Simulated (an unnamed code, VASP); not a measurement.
Ni: VASP beside the unnamed code

Contents of INCAR:

```
SYSTEM = Ni
PREC = Accurate ; ENCUT = 600
EDIFF = 1E-6 ; ISMEAR = -1
SIGMA = 0.1 ; LREAL = .False.
LASPH = .True. ; NELM = 120
ALGO = Normal ; ISIF = 2
LWAVE = .False. ; LCHARG = .False.
NBANDS = 11 ; GGA_COMPAT = .False.
```

Contents of KPOINTS:

```
regular mesh
0
Gamma
  8 8 8
  0 0 0
```

POSCAR

```
Ni
1.0
    0.0000000000      1.7104399105      1.7104399105
    1.7104399105      0.0000000000      1.7104399105
    1.7104399105      1.7104399105      0.0000000000
Ni
1
Direct
    0.0000000000      0.0000000000      0.0000000000
```

Input for the unnamed code:

```yaml
crystal:
  lattice:
    - [0.0, 1.7104399105, 1.7104399105]
    - [1.7104399105, 0.0, 1.7104399105]
    - [1.7104399105, 1.7104399105, 0.0]
  atoms:
    - { symbol: Ni, position: [0.0, 0.0, 0.0] }
hamiltonian:
  xc: lda
  pseudopotentials:
    kind: paw
    paw:
      Ni: "pseudopotentials/Ni.paw"
basis:
  ecutwfc: 420
  fft_grid_basis: typed
kpoints:
  mp_grid: { grid: [8, 8, 8], shift: [0, 0, 0] }
magnetization:
  spin_polarized: false
scf:
  occupations: { method: fermi_dirac, width: 0.1 }
  lower_state_search: "off"
output:
  stress: true
```

Alike in both runs: task single point; functional LDA; k mesh 8 × 8 × 8; occupations fermi-dirac, width 0.1 eV; no spin polarisation.

|  | VASP | unnamed code |
| --- | --- | --- |
| version | VASP 6.6.1 | unnamed code |
| potentials or method | VASP PAW LDA potentials, release 64 (Ni), cutoff 600 eV | plane waves (420 eV) with PAW, scalar-relativistic |
| valence electrons in the cell | 10 | 18 |

```csv
,VASP,unnamed code,unnamed code less VASP
pressure (GPa),0.5,0.6,+0.11
```

LDA's correlation is that of Perdew and Zunger in VASP and of Perdew and Wang (1992) in the unnamed code. VASP's potentials hold 10 valence electrons a cell and the unnamed code's 18, so a difference there can come from the potentials and not from the codes.

The k mesh is coarse, so the values compare programs but aren't converged.

How long it took:

|  | VASP | unnamed code |
| --- | --- | --- |
| wall time | not given | 0.43 s |
| run on | 1 core | 2 threads |
| processor | Intel Xeon 8259CL | Arm Neoverse V1 |
| launch command | `mpirun -np 1 vasp_std > vasp.out` | `dft run input.yaml --threads 2 --pin off --max-ram 5120MiB --backend cpu --events-out ev --progress --plain --runs-dir out` |

Each run was timed once on a host shared with other jobs, which can slow it. A time includes anything else that the run computed. The unnamed code was a development build. These times show the scale of the cost.
